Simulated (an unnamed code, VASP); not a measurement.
One calculation of Ir, two programs

```
Ir
1.0
     2.75138    0.00000    0.00000
    -1.37569    2.38276    0.00000
     0.00000    0.00000    4.46229
Ir
2
Cartesian
  1.3782 0.8027 3.3391
  -0.0025 1.5801 1.1232
```

Alike in both runs: task relaxation of cell and atoms; functional PBE; dispersion D3(BJ); k mesh 11 × 11 × 6; occupations fermi-dirac, width 0.05 eV; no spin polarisation.

```csv
,VASP,unnamed code
version,VASP 6.6.1,unnamed code
potentials or method,"VASP PAW PBE potentials, release 64 (Ir)",unnamed-code PAW
plane-wave cutoff (eV),600,420
valence electrons in the cell,18,34
```

The unnamed code gave:

```
gap on the k mesh at the Fermi level, each at its own relaxed structure (eV)  : none
relaxed volume (Å³/atom)                                                      : 14.23
relaxed length of the cell vector where the two differ most in proportion (Å) : 4.420
```

Task: What did VASP give for the same quantities?

Result: gap on the k mesh at the Fermi level, each at its own relaxed structure (eV): none; relaxed volume (Å³/atom): 14.26; relaxed length of the cell vector where the two differ most in proportion (Å): 4.423.

A gap of «none» marks a metal or a gap that the smearing closes. VASP's potentials hold 18 valence electrons a cell and the unnamed code's 34, so a difference there can come from the potentials and not from the codes.

Spin-orbit coupling is off throughout. Noted on the unnamed code's run: the plane-wave basis is chosen anew once the cell has moved, so the energies of steps on either side of that aren't comparable.

Cost of the runs:

- unnamed code: 35 s of wall time on 2 threads of an Intel Xeon at 2.7 GHz, started by `dft run input.yaml --threads 2 --pin off --max-ram 5632MiB --backend cpu --events-out ev --progress --plain --runs-dir out`.

Each run was timed once on a host shared with other jobs, which can slow it. The unnamed code's time covers its whole relaxation, of 6 steps. The unnamed code was a development build. These times show the scale of the cost.
